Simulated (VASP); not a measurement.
# PrHRh3 (P6_3/mcm) in VASP: further runs

The runs below take PrHRh3 through single point, with PBE.

All numbers are computed with VASP 6.6.1; they aren't measurements. Logs are shortened: lines on timing, memory, paths and dates and some standing lists are left out, and cuts for length are marked.

## 1. The cell of the first run

It takes space group P6_3/mcm (No. 193, hexagonal). The conventional cell has a = 4.728 Å, b = 4.728 Å, c = 9.704 Å, α = 90.00°, β = 90.00°, γ = 120.00°. Pr (site symmetry -3m) has 2 H at 2.43 Å and 6 Rh at 2.99 Å within 3.2 Å. H (site symmetry -62m) has 3 Rh at 1.75 Å within 2.3 Å. Rh (site symmetry m2m) has 1 H at 1.75 Å within 2.3 Å.

The cell was generated, and may not be a known phase.

## 2. Single point, PBE

Input file INCAR:

```
PREC     = Accurate       # precision mode
ENCUT    = 500            # plane-wave cutoff, eV
EDIFF    = 1E-6           # SCF threshold, eV
ISMEAR   = 0              # smearing method
SIGMA    = 0.2            # smearing width, eV
LREAL    = F              # projectors in reciprocal space
LASPH    = T              # aspherical terms in the spheres
NELM     = 200            # most SCF steps
ALGO     = Normal         # electronic algorithm
ISIF     = 2              # what is computed and relaxed
LWAVE    = F              # write WAVECAR
LCHARG   = F              # write CHGCAR
GGA      = PE             # functional
NBANDS   = 68             # bands
GGA_COMPAT= F            
LMAXMIX  = 6              # l up to which the mixer works
```

Input file KPOINTS:

```
Automatic mesh
0
Gamma
  4 4 2
```

Input file POSCAR:

```
PrHRh3
1.0
    4.7284966677      0.0000000026      0.0000000000
   -2.3642483361      4.0949982347      0.0000000000
    0.0000000000      0.0000000000      9.7041954629
Pr H Rh
2 2 6
Direct
    0.0000000000      0.0000000000      0.0000000000
    0.0000000000      0.0000000000      0.5000000000
    0.0000000000      0.0000000000      0.2500000000
    0.0000000000      0.0000000000      0.7500000000
    0.6288751409      0.0000000000      0.2500000000
    0.0000000000      0.6288751409      0.2500000000
    0.3711248591      0.3711248591      0.2500000000
    0.3711248591      0.0000000000      0.7500000000
    0.0000000000      0.3711248591      0.7500000000
    0.6288751409      0.6288751409      0.7500000000
```

Potentials or basis: VASP PAW PBE potentials, release 64 (Pr_3, H, Rh_pv), 4f in core.

The run is started by

```sh
cat potpaw_PBE.64/Pr_3/POTCAR potpaw_PBE.64/H/POTCAR potpaw_PBE.64/Rh_pv/POTCAR > POTCAR
mpirun -np 1 vasp_std > vasp.out
```

OUTCAR:

```text
PREC = Accurate
   ENCUT = 500
   EDIFF = 1E-6
   ISMEAR = 0
   LREAL = F
   LASPH = T
   NELM = 200
   ISIF = 2
   GGA = PE

 ion  position               nearest neighbor table
   1  0.000  0.000  0.000-   5 2.99   8 2.99   6 2.99   9 2.99   7 2.99  10 2.99
   2  0.000  0.000  0.500-   5 2.99   8 2.99   6 2.99   9 2.99   7 2.99  10 2.99
   3  0.000  0.000  0.250-   5 1.75   6 1.75   7 1.75
   4  0.000  0.000  0.750-   8 1.75   9 1.75  10 1.75
   5  0.629  0.000  0.250-   3 1.75   7 2.59   6 2.59   7 2.59   6 2.59   1 2.99   2 2.99   6 3.04
                             7 3.04
   6  0.000  0.629  0.250-   3 1.75   7 2.59   7 2.59   5 2.59   5 2.59   1 2.99   2 2.99   5 3.04
                             7 3.04
   7  0.371  0.371  0.250-   3 1.75   6 2.59   6 2.59   5 2.59   5 2.59   2 2.99   1 2.99   5 3.04
                             6 3.04
   8  0.371  0.000  0.750-   4 1.75  10 2.59   9 2.59  10 2.59   9 2.59   2 2.99   1 2.99   9 3.04
                            10 3.04
   9  0.000  0.371  0.750-   4 1.75  10 2.59  10 2.59   8 2.59   8 2.59   2 2.99   1 2.99   8 3.04
                            10 3.04
  10  0.629  0.629  0.750-   4 1.75   9 2.59   9 2.59   8 2.59   8 2.59   2 2.99   1 2.99   8 3.04
                             9 3.04

  LATTYP: Found a hexagonal cell.
 ALAT       =     4.7284966677
 C/A-ratio  =     2.0522792221

  Lattice vectors:

 A1 = (   4.7284966677,   0.0000000026,   0.0000000000)
 A2 = (  -2.3642483361,   4.0949982347,   0.0000000000)
 A3 = (   0.0000000000,   0.0000000000,   9.7041954629)

Analysis of symmetry for initial positions (statically):
=====================================================================
 Subroutine PRICEL returns:
 Original cell was already a primitive cell.

 Routine SETGRP: Setting up the symmetry group for a
 hexagonal supercell.

 Subroutine GETGRP returns: Found 24 space group operations
 (whereof 12 operations were pure point group operations)
 out of a pool of 24 trial point group operations.

The static configuration has the point symmetry D_3d.
 The point group associated with its full space group is D_6h.

Analysis of symmetry for dynamics (positions and initial velocities):
=====================================================================
 Subroutine PRICEL returns:
 Original cell was already a primitive cell.

 Routine SETGRP: Setting up the symmetry group for a
 hexagonal supercell.

 Subroutine GETGRP returns: Found 24 space group operations
 (whereof 12 operations were pure point group operations)
 out of a pool of 24 trial point group operations.

The dynamic configuration has the point symmetry D_3d.
 The point group associated with its full space group is D_6h.

 Subroutine INISYM returns: Found 24 space group operations
 (whereof 12 operations are pure point group operations),
 and found     1 'primitive' translations

----------------------------------------------------------------------------------------

                                     Primitive cell

  volume of cell :     187.9041

  direct lattice vectors                    reciprocal lattice vectors
     4.728496668  0.000000003  0.000000000     0.211483706  0.122100175  0.000000000
    -2.364248336  4.094998235  0.000000000    -0.000000000  0.244200349  0.000000000
     0.000000000  0.000000000  9.704195463     0.000000000  0.000000000  0.103048213

  length of vectors
     4.728496668  4.728496668  9.704195463     0.244200349  0.244200349  0.103048213

  position of ions in fractional coordinates (direct lattice)
     0.000000000  0.000000000  0.000000000
     0.000000000  0.000000000  0.500000000
     0.000000000  0.000000000  0.250000000
     0.000000000  0.000000000  0.750000000
     0.628875141  0.000000000  0.250000000
     0.000000000  0.628875141  0.250000000
     0.371124859  0.371124859  0.250000000
     0.371124859  0.000000000  0.750000000
     0.000000000  0.371124859  0.750000000
     0.628875141  0.628875141  0.750000000

  ion indices of the primitive-cell ions
   primitive index   ion index
                 1           1
                 2           2
                 3           3
                 4           4
                 5           5
                 6           6
                 7           7
                 8           8
                 9           9
                10          10

----------------------------------------------------------------------------------------

 KPOINTS: Automatic mesh

Automatic generation of k-mesh.
 Grid dimensions read from file:
 generate k-points for:    4    4    2

 Generating k-lattice:

  Cartesian coordinates                     Fractional coordinates (reciprocal lattice)
     0.052870927  0.030525044  0.000000000     0.250000000  0.000000000  0.000000000
    -0.000000000  0.061050087  0.000000000     0.000000000  0.250000000  0.000000000
     0.000000000  0.000000000  0.051524106     0.000000000  0.000000000  0.500000000

  Length of vectors
     0.061050087  0.061050087  0.051524106

  Shift w.r.t. Gamma in fractional coordinates (k-lattice)
     0.000000000  0.000000000  0.000000000

 Subroutine IBZKPT returns following result:
 ===========================================

 Found      8 irreducible k-points:

 Following reciprocal coordinates:
            Coordinates               Weight
  0.000000  0.000000  0.000000      1.000000
  0.250000  0.000000  0.000000      6.000000
  0.500000  0.000000  0.000000      3.000000
  0.250000  0.250000  0.000000      6.000000
  0.000000  0.000000  0.500000      1.000000
  0.250000  0.000000  0.500000      6.000000
  0.500000  0.000000  0.500000      3.000000
  0.250000  0.250000  0.500000      6.000000
   k-points           NKPTS =      8   k-points in BZ     NKDIM =      8   number of bands    NBANDS=     68
   number of dos      NEDOS =    301   number of ions     NIONS =     10
   total plane-waves  NPLWV =  93312
   dimension x,y,z NGX =    36 NGY =   36 NGZ =   72
   dimension x,y,z NGXF=    72 NGYF=   72 NGZF=  144
   ions per type =               2   2   6
   NGX,Y,Z   is equivalent  to a cutoff of  12.66, 12.66, 12.33 a.u.
   NGXF,Y,Z  is equivalent  to a cutoff of  25.31, 25.31, 24.67 a.u.
 SYSTEM =  unknown system
   PREC   = accura    normal or accurate (medium, high low for compatibility)
   ISTART =      0    job   : 0-new  1-cont  2-samecut
   ICHARG =      2    charge: 1-file 2-atom 10-const
   ISPIN  =      1    spin polarized calculation?
   LNONCOLLINEAR =      F non collinear calculations
   LSORBIT =      F    spin-orbit coupling
   LASPH  =      T    aspherical Exc in radial PAW
   ENCUT  =  500.0 eV  36.75 Ry    6.06 a.u.   8.62  8.62 17.69*2*pi/ulx,y,z
   NELM   =    200;   NELMIN=  2; NELMDL= -5     # of ELM steps
   EDIFF  = 0.1E-05   stopping-criterion for ELM
   LREAL  =      F    real-space projection
   EDIFFG = 0.1E-04   stopping-criterion for IOM
   NSW    =      0    number of steps for IOM
   IBRION =     -1    ionic relax: 0-MD 1-quasi-New 2-CG
   NFREE  =      0    steps in history (QN), initial steepest desc. (CG)
   ISIF   =      2    stress and relaxation
   ISYM   =      2    0-nonsym 1-usesym 2-fastsym
   POTIM  = 0.5000    time-step for ionic-motion
   TEBEG  =    0.0;   TEEND  =   0.0 temperature during run
   PSTRESS=    0.0 pullay stress
   NELECT =     114.0000    total number of electrons
   NUPDOWN=      -1.0000    fix difference up-down
   EMIN   =  10.00;   EMAX   =-10.00  energy-range for DOS
   EFERMI =   0.00;   METHOD = LEGACY
   ISMEAR =     0;   SIGMA  =   0.20  broadening in eV -4-tet -1-fermi 0-gaus
   EFERMI_NEDOS =   21; number of points for ismear=-14 and -15
   IALGO  =     38    algorithm
   IMIX   =      4    mixing-type and parameters
     AMIX     =   0.40;   BMIX     =  1.00
     AMIX_MAG =   1.60;   BMIX_MAG =  1.00
  volume/ion in A,a.u.               =      18.79       126.80
  Fermi-wavevector in a.u.,A,eV,Ry     =   1.385897  2.618966 26.132858  1.920711
  Thomas-Fermi vector in A             =   2.510264
   LORBIT       =      0    0 simple, 1 ext, 2 COOP (PROOUT), +10 PAW based schemes
   GGA     = PE    functional components
   LHFCALC =     F    Hartree Fock is set to
   AEXX    =    0.0000 exact exchange contribution
   IVDW    =     0    specifies the selected vdW correction
   LEPSILON=     F    determine dielectric tensor
   LRPA    =     F    only Hartree local field effects (RPA)
 non-spin polarized calculation
 Gauss-broadening in eV      SIGMA  =   0.20
  energy-cutoff  :      500.00
  volume of cell :      187.90
 maximum number of plane-waves:      4797
 NGX is ok and might be reduce to    36

 number of electron     114.0000015 magnetization

 Free energy of the ion-electron system (eV)
  ---------------------------------------------------
  ext. energy  EPLUGINS =         0.00000000
  ---------------------------------------------------
  free energy    TOTEN  =       -61.01721005 eV

  energy without entropy =      -60.80706596  energy(sigma->0) =      -60.91213800

 E-fermi :   5.5897     XC(G=0): -10.8434

 val. band max:        5.5070783084   @ k =   0.2500   0.0000   0.0000
 cond. band min:       5.5899607120   @ k =   0.0000   0.0000   0.0000
 fundamental gap:      0.0828824036
 Fermi energy:         5.5896633356

 k-point     1 :       0.0000    0.0000    0.0000
  band No.  band energies     occupation
      1     -40.6751      2.00000
      2     -40.6751      2.00000
      3     -40.5255      2.00000
      4     -40.5255      2.00000
      5     -40.5255      2.00000
      6     -40.5255      2.00000
[... 60 lines left out ...]
     67       8.6684      0.00000
     68       8.9236      0.00000
[... 495 lines left out ...]
     67       9.3007      0.00000
     68       9.3058      0.00000

------------------------ aborting loop because EDIFF is reached ----------------------------------------

  FORCE on cell =-STRESS in cart. coord.  units (eV):
  Direction    XX          YY          ZZ          XY          YZ          ZX
  --------------------------------------------------------------------------------------
  -------------------------------------------------------------------------------------
  Total       -0.4452128     -0.4452128      0.9277446     -0.0000000      0.0000000      0.0000000
  in kB       -3.7961372     -3.7961372      7.9104768     -0.0000000      0.0000000      0.0000000
  external PRESSURE =       0.1060675 kB  Pullay stress =       0.0000000 kB

 VOLUME and BASIS-vectors are now :
 -----------------------------------------------------------------------------
  energy-cutoff  :      500.00
  volume of cell :      187.90
      direct lattice vectors                 reciprocal lattice vectors
     4.728496668  0.000000003  0.000000000     0.211483706  0.122100175  0.000000000
    -2.364248336  4.094998235  0.000000000    -0.000000000  0.244200349  0.000000000
     0.000000000  0.000000000  9.704195463     0.000000000  0.000000000  0.103048213

 POSITION                                       TOTAL-FORCE (eV/Angst)
 -----------------------------------------------------------------------------------
      0.00000      0.00000      0.00000         0.000000      0.000000     -0.000000
      0.00000      0.00000      4.85210         0.000000      0.000000     -0.000000
      0.00000      0.00000      2.42605         0.000000      0.000000     -0.000000
      0.00000      0.00000      7.27815        -0.000000     -0.000000     -0.000000
      2.97363      0.00000      2.42605        -0.028334     -0.000000      0.000000
     -1.48682      2.57524      2.42605         0.014167     -0.024538      0.000000
      0.87743      1.51976      2.42605         0.014167      0.024538      0.000000
      1.75486      0.00000      7.27815         0.028334      0.000000     -0.000000
     -0.87743      1.51976      7.27815        -0.014167      0.024538      0.000000
      1.48682      2.57524      7.27815        -0.014167     -0.024538     -0.000000
 -----------------------------------------------------------------------------------
    total drift:                               -0.000000     -0.000000      0.000000

  FREE ENERGIE OF THE ION-ELECTRON SYSTEM (eV)
  ---------------------------------------------------
  free  energy   TOTEN  =       -61.0172100483 eV

  energy  without entropy=      -60.8070659553  energy(sigma->0) =      -60.91213800
```

It took 1.7 min on 1 thread of Intel Xeon Platinum 8488C (Sapphire Rapids), shared host; peak memory 0.32 GiB.

Results:

| Quantity | Value |
| --- | --- |
| Free energy | -61.0172 eV |
| Pressure | 0.0 GPa |
| Largest force | 0.028 eV/Å |
| Band gap on the k mesh | zero (bands 57 and 58 overlap by 0.30 eV) |

Forces in eV/Å, atoms in the order of the input:
```
Pr   0.000  0.000  0.000
Pr   0.000  0.000  0.000
H    0.000  0.000  0.000
H    0.000  0.000  0.000
Rh  -0.028  0.000  0.000
Rh   0.014 -0.025  0.000
Rh   0.014  0.025  0.000
Rh   0.028  0.000  0.000
Rh  -0.014  0.025  0.000
Rh  -0.014 -0.025  0.000
```

Stress tensor (GPa, compression positive):
```
-0.38  0.00  0.00
 0.00 -0.38  0.00
 0.00  0.00  0.79
```

Caveat: the k points lie up to 0.38 Å⁻¹ apart; spin-orbit coupling is left out, which moves the levels of the heavy elements; the 4f electrons are frozen in the core, so they carry no moment and show no levels. Spin polarisation is off, so any magnetic state and its effect on volume and gap are missing.

## 3. Single point, PBE

Input file INCAR:

```
SYSTEM = PrHRh3
PREC = Accurate ; ENCUT = 500
EDIFF = 1E-6 ; ISMEAR = 0
SIGMA = 0.1 ; LREAL = .False.
LASPH = .True. ; NELM = 200
ALGO = Normal ; ISIF = 2
LWAVE = .False. ; LCHARG = .False.
GGA = PE ; NBANDS = 68
GGA_COMPAT = .False. ; LMAXMIX = 6
```

Input file KPOINTS:

```
regular mesh
0
Gamma
  6 6 2
  0 0 0
```

Changes to POSCAR since step 2:

```diff
@@ -2,4 +2,4 @@
 1.0
-    4.7284966677      0.0000000026      0.0000000000
-   -2.3642483361      4.0949982347      0.0000000000
+    4.7284966677      0.0000000000      0.0000000000
+   -2.3642483339      4.0949982360      0.0000000000
     0.0000000000      0.0000000000      9.7041954629
```

Potentials or basis: VASP PAW PBE potentials, release 64 (Pr_3, H, Rh_pv), 4f in core.

The run is started by

```sh
cat potpaw_PBE.64/Pr_3/POTCAR potpaw_PBE.64/H/POTCAR potpaw_PBE.64/Rh_pv/POTCAR > POTCAR
mpirun -np 1 vasp_std > vasp.out
```

Run time: 90 s. Hardware: 1 thread of Intel Xeon 6975P-C (Granite Rapids), shared host; peak memory 0.36 GiB.

The run converged. Its results:

* Free energy: -60.8554 eV
* Pressure: -0.1 GPa
* Largest force: 0.127 eV/Å
* Band gap on the k mesh: zero (bands 57 and 58 overlap by 0.36 eV)

Forces in eV/Å, atoms in the order of the input:
```
Pr   0.000  0.000  0.000
Pr   0.000  0.000  0.000
H    0.000  0.000  0.000
H    0.000  0.000  0.000
Rh  -0.127  0.000  0.000
Rh   0.063 -0.110  0.000
Rh   0.063  0.110  0.000
Rh   0.127  0.000  0.000
Rh  -0.063  0.110  0.000
Rh  -0.063 -0.110  0.000
```

Stress tensor (GPa, compression positive):
```
-0.60  0.00  0.00
 0.00 -0.60  0.00
 0.00  0.00  0.92
```

Levels at points of the mesh, in eV from the Fermi level:
| k point | band 54 | band 55 | band 56 | band 57 | band 58 | band 59 | band 60 | band 61 |
| --- | --- | --- | --- | --- | --- | --- | --- | --- |
| (0.00, 0.00, 0.00) | -0.56 | -0.56 | 0.01 | 0.01 | 0.23 | 0.23 | 2.12 | 2.12 |
| (0.50, 0.00, 0.00) | -0.33 | -0.31 | -0.28 | -0.08 | 0.47 | 0.81 | 1.00 | 1.04 |
| (0.00, 0.00, 0.50) | -1.06 | 0.17 | 0.17 | 0.17 | 0.17 | 0.68 | 0.68 | 2.63 |
| (0.50, 0.00, 0.50) | -0.36 | -0.15 | -0.15 | 0.10 | 0.10 | 1.00 | 1.00 | 1.01 |

Caveat: spin-orbit coupling is left out, which moves the levels of the heavy elements; the 4f electrons are frozen in the core, so they carry no moment and show no levels.

The gap in the log of VASP goes by the Fermi energy; the results here count the filled bands.